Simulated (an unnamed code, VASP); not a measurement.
One calculation of Cd, two programs

```
Cd
1.0
     3.00071    0.00000    0.00000
    -1.50036    2.59869    0.00000
     0.00000    0.00000    5.92616
Cd
2
Cartesian
  0.0000 1.7325 1.4815
  1.5004 0.8662 4.4446
```

Alike in both runs: task single point; functional PBE; k mesh 12 × 12 × 6; occupations methfessel-paxton of order 1, width 0.03 eV; no spin polarisation.

|  | VASP | unnamed code |
| --- | --- | --- |
| version | VASP 6.6.1 | unnamed code |
| potentials or method | VASP PAW PBE potentials, release 64 (Cd) | plane waves (420 eV) with PAW, scalar-relativistic |
| plane-wave cutoff (eV) | 520 | 420 |
| valence electrons in the cell | 24 | 40 |

VASP gave:

* pressure (GPa): 0.2
* traceless stress, the component that is largest in VASP (GPa): -0.14

**Question.** What did the unnamed code give for the same quantities?

**Answer.** Pressure (GPa): -0.1; traceless stress, the component that is largest in VASP (GPa): 0.00.

VASP's potentials hold 24 valence electrons a cell and the unnamed code's 40, so a difference there can come from the potentials and not from the codes.

Run times:

- unnamed code: 5.2 s of wall time on 1 thread of an Intel Xeon Platinum 8259CL (Skylake/Cascade Lake), started by `dft run input.yaml --threads 1 --pin off --max-ram 3584MiB --backend cpu --events-out ev --progress --plain --runs-dir out`.

Each run was timed once on a shared host, so it is rough. A time includes anything else that the run computed. The unnamed code was a development build. These times show the scale of the cost.
